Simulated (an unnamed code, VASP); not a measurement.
Bi2Te3 in VASP and in the unnamed code

```
Bi Te
1.0
     2.23441    1.29004    9.85666
    -2.23441    1.29004    9.85666
     0.00000   -2.58007    9.85666
Bi Te
2 3
Direct
  0.80967 0.80967 0.80967
  0.40033 0.40033 0.40033
  0.60500 0.60500 0.60500
  0.20359 0.20359 0.20359
  0.00641 0.00641 0.00641
```

Alike in both runs: functional PBE; k mesh 9 × 9 × 9; occupations gaussian, width 0.1 eV; no spin polarisation.

The unnamed code relaxed the structure, and its values are those at the end. VASP's run is a single point on that final structure, the one shown.

```csv
,VASP,unnamed code
version,VASP 6.6.1,unnamed code
potentials or method,"VASP PAW PBE potentials, release 64 (Bi_d, Te)","scalar-relativistic, plane waves, PAW"
plane-wave cutoff (eV),520,420
valence electrons in the cell,48,78
```

```tsv
	VASP	unnamed code	unnamed code less VASP
gap on the k mesh at the Fermi level (eV)	none	none	-
pressure (GPa)	0.0	0.0	+0.04
```

A gap of «none» marks a metal or a gap that the smearing closes. VASP's potentials hold 48 valence electrons a cell and the unnamed code's 78, so a difference there can come from the potentials and not from the codes.

Neither program's run includes spin-orbit coupling.

Time and hardware:

- unnamed code: 116 s of wall time on 4 threads of an Arm Neoverse V1, started by `dft run input.yaml --threads 4 --pin off --max-ram 9216MiB --backend cpu --events-out ev --progress --plain --runs-dir out`.

Each time is that of a single run on a shared host, so it is rough. The unnamed code's time covers its whole relaxation, of 6 steps. The unnamed code was a development build. These times show the scale of the cost.
